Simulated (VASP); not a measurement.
Write the native input for VASP 6.6.1 that does the following.

```yaml
Task: single point
Functional: PBE
Potentials_or_basis: VASP PAW PBE potentials, release 64 (Pt, S, O)
Cutoff: 520 eV
k_mesh: 6 × 6 × 4
Occupations: gaussian, width 0.1 eV
Spin: no spin polarisation
Dipole_correction: no
Further_INCAR_settings: ALGO = Normal; EDIFF = 1e-06; NBANDS = 18
```

The structure of PtSO lies in POSCAR:

```
PtSO
1.0
    3.2418094861      0.0000000000      0.0000000000
   -1.6209047430      2.8074893691      0.0000000000
    0.0000000000      0.0000000000      4.7770181828
Pt S O
1 1 1
Direct
    0.3333333333      0.6666666667      0.0080690000
    0.6666666667      0.3333333333      0.2302610000
    0.0000000000      0.0000000000      0.7616700000
```

The input as run:

INCAR

```
SYSTEM = PtSO
ALGO     = Normal         ! electronic algorithm
EDIFF    = 1E-6           ! SCF threshold, eV
ENCUT    = 520            ! plane-wave cutoff, eV
GGA      = PE             ! functional
ISIF     = 2              ! what is computed and relaxed
ISMEAR   = 0              ! smearing method
LASPH    = .True.         ! aspherical terms in the spheres
LCHARG   = .False.        ! write CHGCAR
LREAL    = .False.        ! projectors in reciprocal space
LWAVE    = .False.        ! write WAVECAR
NBANDS   = 18             ! bands
NELM     = 100            ! most SCF steps
PREC     = Accurate       ! precision mode
SIGMA    = 0.1            ! smearing width, eV
```

KPOINTS

```
k-points
0
Gamma
  6 6 4
  0 0 0
```

Potentials or basis: VASP PAW PBE potentials, release 64 (Pt, S, O).

Run with:

```console
$ cat potpaw_PBE.64/Pt/POTCAR potpaw_PBE.64/S/POTCAR potpaw_PBE.64/O/POTCAR > POTCAR
$ mpirun -np 1 vasp_std > vasp.out
```

It gave:

The pressure is 21.6 GPa, the largest force is 5.394 eV/Å and the band gap on the k mesh is 1.08 eV, indirect (least direct gap 1.72 eV).

Caveat: spin-orbit coupling is left out, which moves the levels of the heavy elements; forces of over 1 eV/Å act on the atoms, so gaps and moduli don't describe the material at rest.

Run time: 12 s on 1 thread of Intel(R) Xeon(R) Platinum 8259CL CPU @ 2.50GHz (Skylake/Cascade Lake), on a shared host, peak memory 0.17 GiB.
